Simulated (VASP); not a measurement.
**Zn2SnSbAs4: single point with PBE**

Crystal: Zn2SnSbAs4.

```
Sb Sn As Zn
1.0
    -0.06118    5.99028   -0.06535
     5.74126   -0.06118   -0.01214
     2.85218    3.02990   -5.75922
Sb Sn As Zn
1 1 4 2
Direct
  0.50003 0.50962 0.99562
  0.21943 0.74100 0.54110
  0.38373 0.35695 0.74187
  0.63609 0.12206 0.26118
  0.86089 0.92059 0.73394
  0.11069 0.63415 0.22963
  0.99020 0.00725 0.99231
  0.74873 0.24008 0.50416
```

- Program: VASP 6.6.1
- Task: single point
- Functional: PBE
- Potentials or basis: VASP PAW PBE potentials, release 64 (Sb, Sn_d, As, Zn)
- Cutoff: 400 eV
- k mesh: 3 × 3 × 3
- Occupations: fermi-dirac, width 0.1 eV
- Spin: no spin polarisation

```yaml
Pressure: 6.5 GPa
Largest_force: 1.926 eV/Å
Band_gap_on_the_k_mesh: zero (an odd number of electrons rules out a gap without spin polarisation)
```

Forces on the atoms (eV/Å):
```
Sb  -0.777  0.186 -0.525
Sn  -0.867  0.237  1.703
As  -0.429 -0.296 -0.204
As  -0.311  0.062  0.180
As   0.633  0.880 -1.118
As   0.853 -0.541 -1.076
Zn   0.021  0.044 -0.206
Zn   0.877 -0.571  1.246
```

Stress tensor (GPa, compression positive):
```
 7.32 -2.06  0.62
-2.06  6.26  0.59
 0.62  0.59  6.06
```

Levels at points of the mesh, in eV from the Fermi level:
```tsv
k point	band 29	band 30	band 31	band 32	band 33	band 34
(0.00, 0.00, 0.00)	-1.25	-1.05	-0.70	-0.56	-0.22	0.49
```

Wall time 99 s on 1 thread of Intel Xeon 8481C (shared host), peak memory 0.31 GiB.

Caveat: the k points lie up to 0.41 Å⁻¹ apart, too coarse for converged energies and pressures of a metal; spin-orbit coupling is left out, which moves the levels of the heavy elements; an odd number of electrons without spin polarisation forces a metal; a magnetic or distorted state may lie lower.
